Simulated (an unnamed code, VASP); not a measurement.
# Two plane-wave programs on ZnIF

```
CELL_PARAMETERS angstrom
3.61721 0.00000 0.00000
-1.80860 3.13259 0.00000
0.00000 0.00000 29.23908
ATOMIC_POSITIONS crystal
Zn 0.33333 0.66667 0.31771
F 0.66667 0.33333 0.35157
I 0.66667 0.33333 0.25415
```

Alike in both runs: task single point; functional r2SCAN0; k mesh 6 × 6 × 1; no spin polarisation.

|  | VASP | unnamed code |
| --- | --- | --- |
| version | VASP 6.6.1 | unnamed code |
| potentials or method | VASP PAW PBE potentials, release 64 (Zn, F, I) | plane waves, PAW |
| plane-wave cutoff (eV) | 520 | 500 |
| occupations | gaussian, width 0.01 eV | fixed |
| valence electrons in the cell | 26 | 36 |

|  | VASP | unnamed code | unnamed code less VASP |
| --- | --- | --- | --- |
| gap on the k mesh at the Fermi level (eV) | 2.09 | 2.10 | +0.001 |
| rms of the force components (eV/Å) | 0.044 | 0.046 | +0.0021 |

VASP's potentials were made for PBE, not for r2SCAN0. Atom by atom the forces differ by 0.003 eV/Å (rms over components). VASP's potentials hold 26 valence electrons a cell and the unnamed code's 36, so a difference there can come from the potentials and not from the codes. The unnamed code's warnings: stress exchange threshold loose, stress scf threshold loose.

Spin-orbit coupling is off throughout.

Run times:

- unnamed code: 166 s of wall time on 4 threads of an Arm Neoverse V2, started by `dft run input.yaml --threads 4 --pin off --max-ram 5529MiB --backend cpu --events-out ev --progress --plain --runs-dir out`.

Each run was timed once on a host shared with other jobs, which can slow it. A time includes anything else that the run computed. The unnamed code was a development build. These times show the scale of the cost.
